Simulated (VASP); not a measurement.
# Mg (P6_3/mmc) in VASP: a series of runs

The runs below take Mg through electric field gradients, with PBEsol.

All numbers are computed with VASP 6.6.1; they aren't measurements. Logs are shortened: lines on timing, memory, paths and dates and some standing lists are left out, and cuts for length are marked.

### Step 1. The cell of the first run

The structure is hexagonal, space group P6_3/mmc (No. 194). The conventional cell has a = 3.209 Å, b = 3.209 Å, c = 5.315 Å, α = 90.00°, β = 90.00°, γ = 120.00°. Within 4.2 Å of Mg (site symmetry -6m2) lie 12 Mg at 3.21 to 3.24 Å.

### Step 2. Electric field gradients, PBEsol (zz strain of +2 %)

File INCAR:

```
SYSTEM = Mg
ALGO = Normal
EDIFF = 1E-8
ENCUT = 520
GGA = PS
GGA_COMPAT = .FALSE.
ISIF = 2
ISMEAR = -1
LASPH = .TRUE.
LCHARG = .FALSE.
LEFG = .TRUE.
LREAL = .FALSE.
LWAVE = .FALSE.
NBANDS = 9
NELM = 120
PREC = Accurate
SIGMA = 0.08
```

File KPOINTS:

```
k-points
0
G
  12 12 7
  0 0 0
```

File POSCAR:

```
Mg
1.0
    3.2092715325      0.0000000000      0.0000000000
   -1.6046357662      2.7793106748      0.0000000000
    0.0000000000      0.0000000000      5.3145366000
Mg
2
Direct
    0.3333333333      0.6666666667      0.2500000000
    0.6666666667      0.3333333333      0.7500000000
```

Potentials or basis: VASP PAW PBE potentials, release 64 (Mg).

Command:

```console
cat potpaw_PBE.64/Mg/POTCAR > POTCAR
mpirun -np 1 vasp_std > vasp.out
```

OUTCAR:

```text
SYSTEM = Mg
   EDIFF = 1E-8
   ENCUT = 520
   GGA = PS
   ISIF = 2
   ISMEAR = -1
   LASPH = .TRUE.
   LREAL = .FALSE.
   NELM = 120
   PREC = Accurate

 ion  position               nearest neighbor table
   1  0.333  0.667  0.250-   2 3.24   2 3.24   2 3.24   2 3.24   2 3.24   2 3.24
   2  0.667  0.333  0.750-   1 3.24   1 3.24   1 3.24   1 3.24   1 3.24   1 3.24

  LATTYP: Found a hexagonal cell.
 ALAT       =     3.2092715325
 C/A-ratio  =     1.6559946848

  Lattice vectors:

 A1 = (   3.2092715325,   0.0000000000,   0.0000000000)
 A2 = (  -1.6046357662,   2.7793106748,   0.0000000000)
 A3 = (   0.0000000000,   0.0000000000,   5.3145366000)

Analysis of symmetry for initial positions (statically):
=====================================================================
 Subroutine PRICEL returns:
 Original cell was already a primitive cell.

 Routine SETGRP: Setting up the symmetry group for a
 hexagonal supercell.

 Subroutine GETGRP returns: Found 24 space group operations
 (whereof 12 operations were pure point group operations)
 out of a pool of 24 trial point group operations.

The static configuration has the point symmetry D_3d.
 The point group associated with its full space group is D_6h.

Analysis of symmetry for dynamics (positions and initial velocities):
=====================================================================
 Subroutine PRICEL returns:
 Original cell was already a primitive cell.

 Routine SETGRP: Setting up the symmetry group for a
 hexagonal supercell.

 Subroutine GETGRP returns: Found 24 space group operations
 (whereof 12 operations were pure point group operations)
 out of a pool of 24 trial point group operations.

The dynamic configuration has the point symmetry D_3d.
 The point group associated with its full space group is D_6h.

 Subroutine INISYM returns: Found 24 space group operations
 (whereof 12 operations are pure point group operations),
 and found     1 'primitive' translations

----------------------------------------------------------------------------------------

                                     Primitive cell

  volume of cell :      47.4033

  direct lattice vectors                    reciprocal lattice vectors
[... 132 lines left out ...]

  energy without entropy =       -3.41709214  energy(sigma->0) =       -3.42708448

 E-fermi :   2.4076     XC(G=0):  -8.4342

 val. band max:        2.4039247422   @ k =   0.3333   0.1667   0.1429
 cond. band min:       2.4133087288   @ k =   0.0000   0.0000   0.1429
 fundamental gap:      0.0093839866
 Fermi energy:         2.4075695191

 k-point     1 :       0.0000    0.0000    0.0000
  band No.  band energies     occupation
      1      -4.3638      2.00000
      2       0.6997      2.00000
      3       1.0087      2.00000
      4      13.3762      0.00000
      5      13.3762      0.00000
      6      13.4777      0.00000
      7      13.4777      0.00000
      8      13.9205      0.00000
      9      15.7884      0.00000
[... 265 lines left out ...]
 k-point    24 :       0.3333    0.0000    0.1429
  band No.  band energies     occupation
      1      -2.1108      2.00000
      2       1.5274      1.99997
      3       3.8845      0.00000
      4       4.7692      0.00000
      5       7.6079      0.00000
      6       9.8739      0.00000
      7       9.9400      0.00000
      8      11.5879      0.00000
      9      13.1021      0.00000

 [... further k-points ...]

------------------------ aborting loop because EDIFF is reached ----------------------------------------

  FORCE on cell =-STRESS in cart. coord.  units (eV):
  Direction    XX          YY          ZZ          XY          YZ          ZX
  --------------------------------------------------------------------------------------
  -------------------------------------------------------------------------------------
  Total       -0.3499095     -0.3499095     -0.8788869     -0.0000000      0.0000000      0.0000000
  in kB      -11.8265301    -11.8265301    -29.7053441     -0.0000000      0.0000000      0.0000000
  external PRESSURE =     -17.7861347 kB  Pullay stress =       0.0000000 kB

 VOLUME and BASIS-vectors are now :
 -----------------------------------------------------------------------------
  energy-cutoff  :      520.00
  volume of cell :       47.40
      direct lattice vectors                 reciprocal lattice vectors
     3.209271532  0.000000000  0.000000000     0.311597193  0.179900723  0.000000000
    -1.604635766  2.779310675  0.000000000     0.000000000  0.359801446  0.000000000
     0.000000000  0.000000000  5.314536600     0.000000000  0.000000000  0.188163160

 POSITION                                       TOTAL-FORCE (eV/Angst)
 -----------------------------------------------------------------------------------
     -0.00000      1.85287      1.32863         0.000000     -0.000000      0.000000
      1.60464      0.92644      3.98590        -0.000000      0.000000      0.000000
 -----------------------------------------------------------------------------------
    total drift:                               -0.000000      0.000000     -0.000000

  FREE ENERGIE OF THE ION-ELECTRON SYSTEM (eV)
  ---------------------------------------------------
  free  energy   TOTEN  =        -3.4370768180 eV

  energy  without entropy=       -3.4170921402  energy(sigma->0) =       -3.42708448

 Electric field gradients (V/A^2)
---------------------------------------------------------------------
 ion       V_xx      V_yy      V_zz      V_xy      V_xz      V_yz
---------------------------------------------------------------------
   1      -0.969    -0.969     1.939    -0.000     0.000    -0.000
   2      -0.969    -0.969     1.939    -0.000    -0.000     0.000
---------------------------------------------------------------------

 Electric field gradients after diagonalization (V/A^2)
 (convention: |V_zz| > |V_xx| > |V_yy|)
----------------------------------------------------------------------
 ion       V_xx      V_yy      V_zz     asymmetry (V_yy - V_xx)/ V_zz
----------------------------------------------------------------------
   1      -0.969    -0.969     1.939       0.000
   2      -0.969    -0.969     1.939       0.000
----------------------------------------------------------------------

           NMR quadrupolar parameters

 Cq : quadrupolar parameter    Cq=e*Q*V_zz/h
 eta: asymmetry parameters     (V_yy - V_xx)/ V_zz
 Q  : nuclear electric quadrupole moment in mb (millibarn)
----------------------------------------------------------------------
 ion       Cq(MHz)       eta       Q (mb)
----------------------------------------------------------------------
   1       0.005       0.000       1.000
   2       0.005       0.000       1.000
----------------------------------------------------------------------
```

stdout:

```text
POSCAR found type information on POSCAR Mg
 POSCAR found :  1 types and       2 ions
 scaLAPACK will be used
 -----------------------------------------------------------------------------
|                                                                             |
|                                                                             |
|     You enforced a specific xc type in the INCAR file but a different       |
|     I HOPE YOU KNOW WHAT YOU ARE DOING!                                     |
|                                                                             |
 -----------------------------------------------------------------------------

 LDA part: xc-table for (Slater+PW92), standard interpolation
 POSCAR, INCAR and KPOINTS ok, starting setup
 FFT: planning ... GRIDC
 FFT: planning ... GRID_SOFT
 FFT: planning ... GRID
 WAVECAR not read
 entering main loop
ion   1

ion   2
```

Wall time 33 s (1 thread of Intel Xeon 8259CL, shared host); peak memory 0.17 GiB.

Results:

- Free energy: -3.4371 eV
- Pressure: -1.8 GPa
- Band gap on the k mesh: zero (bands 2 and 3 overlap by 2.45 eV)
- Largest electric field gradient by atom: Mg +1.9 V/Å²

Levels at points of the mesh, in eV from the Fermi level:
```csv
k point,band 1,band 2,band 3,band 4,band 5
"(0.00, 0.00, 0.00)",-6.77,-1.71,-1.40,10.97,10.97
"(0.50, 0.00, 0.00)",-2.02,-2.01,2.61,2.99,3.08
```

Electric field gradients, principal values (V/Å²):
| atom | least | middle | greatest (by size) |
| --- | --- | --- | --- |
| 1 Mg | -0.969 | -0.969 | 1.939 |
| 2 Mg | -0.969 | -0.969 | 1.939 |

Caveat: the cell differs from its parent crystal (zz strain of +2 %); without QUAD_EFG the Cq values of the log hold for a quadrupole moment of 1 mb, not for the nuclei; the PAW data sets were made with another functional, which shifts forces and pressure a little.

### Step 3. Electric field gradients, PBEsol (zz strain of +3 %)

File INCAR:

```
ALGO = Normal ; EDIFF = 1E-8
ENCUT = 520 ; GGA = PS
GGA_COMPAT = False ; ISIF = 2
ISMEAR = -1 ; LASPH = True
LCHARG = False ; LEFG = True
LREAL = False ; LWAVE = False
NBANDS = 9 ; NELM = 120
PREC = Accurate ; SIGMA = 0.08
```

File KPOINTS:

```
k-points
0
Gamma
  12 12 7
```

POSCAR, as its differences from that of step 2:

```diff
@@ -4,3 +4,3 @@
    -1.6046357662      2.7793106748      0.0000000000
-    0.0000000000      0.0000000000      5.3145366000
+    0.0000000000      0.0000000000      5.3666399000
 Mg
```

Potentials or basis: VASP PAW PBE potentials, release 64 (Mg).

Command:

```console
cat potpaw_PBE.64/Mg/POTCAR > POTCAR
mpirun -np 1 vasp_std > vasp.out
```

OUTCAR:

```text
EDIFF = 1E-8
   ENCUT = 520
   GGA = PS
   ISIF = 2
   ISMEAR = -1
   LASPH = True
   LREAL = False
   NELM = 120
   PREC = Accurate

 ion  position               nearest neighbor table
   1  0.333  0.667  0.250-   2 3.26   2 3.26   2 3.26   2 3.26   2 3.26   2 3.26
   2  0.667  0.333  0.750-   1 3.26   1 3.26   1 3.26   1 3.26   1 3.26   1 3.26

  LATTYP: Found a hexagonal cell.
 ALAT       =     3.2092715325
 C/A-ratio  =     1.6722299268

  Lattice vectors:

 A1 = (   3.2092715325,   0.0000000000,   0.0000000000)
[... 503 lines left out ...]
  ---------------------------------------------------
  free  energy   TOTEN  =        -3.4278463722 eV

  energy  without entropy=       -3.4064809729  energy(sigma->0) =       -3.41716367

 Electric field gradients (V/A^2)
---------------------------------------------------------------------
 ion       V_xx      V_yy      V_zz      V_xy      V_xz      V_yz
---------------------------------------------------------------------
   1      -1.178    -1.178     2.357    -0.000    -0.000     0.000
   2      -1.178    -1.178     2.357    -0.000     0.000    -0.000
---------------------------------------------------------------------

 Electric field gradients after diagonalization (V/A^2)
 (convention: |V_zz| > |V_xx| > |V_yy|)
----------------------------------------------------------------------
 ion       V_xx      V_yy      V_zz     asymmetry (V_yy - V_xx)/ V_zz
----------------------------------------------------------------------
   1      -1.178    -1.178     2.357       0.000
   2      -1.178    -1.178     2.357       0.000
----------------------------------------------------------------------

           NMR quadrupolar parameters

 Cq : quadrupolar parameter    Cq=e*Q*V_zz/h
 eta: asymmetry parameters     (V_yy - V_xx)/ V_zz
 Q  : nuclear electric quadrupole moment in mb (millibarn)
----------------------------------------------------------------------
 ion       Cq(MHz)       eta       Q (mb)
----------------------------------------------------------------------
   1       0.006       0.000       1.000
   2       0.006       0.000       1.000
----------------------------------------------------------------------
```

Run time: 34 s. Hardware: 1 thread of Intel Xeon 8259CL, shared host; peak memory 0.17 GiB.

Results:

- Free energy: -3.4278 eV
- Pressure: -2.0 GPa
- Band gap on the k mesh: zero (bands 2 and 3 overlap by 2.55 eV)
- Largest electric field gradient by atom: Mg +2.4 V/Å²

Stress tensor (GPa, compression positive):
```
-1.37  0.00  0.00
 0.00 -1.37  0.00
 0.00  0.00 -3.37
```

Levels at points of the mesh, in eV from the Fermi level:
| k point | band 1 | band 2 | band 3 | band 4 | band 5 | band 6 | band 7 |
| --- | --- | --- | --- | --- | --- | --- | --- |
| (0.00, 0.00, 0.00) | -6.74 | -1.74 | -1.49 | 11.01 | 11.01 | 11.11 | 11.11 |
| (0.50, 0.00, 0.00) | -1.99 | -1.97 | 2.59 | 2.96 | 2.98 | 3.47 | 6.96 |

Electric field gradients, principal values (V/Å²):
| atom | least | middle | greatest (by size) |
| --- | --- | --- | --- |
| 1 Mg | -1.178 | -1.178 | 2.357 |
| 2 Mg | -1.178 | -1.178 | 2.357 |

Caveat: the cell differs from its parent crystal (zz strain of +3 %); without QUAD_EFG the Cq values of the log hold for a quadrupole moment of 1 mb, not for the nuclei; the PAW data sets were made with another functional, which shifts forces and pressure a little.

The gap in the log of VASP goes by the Fermi energy; the results here count the filled bands.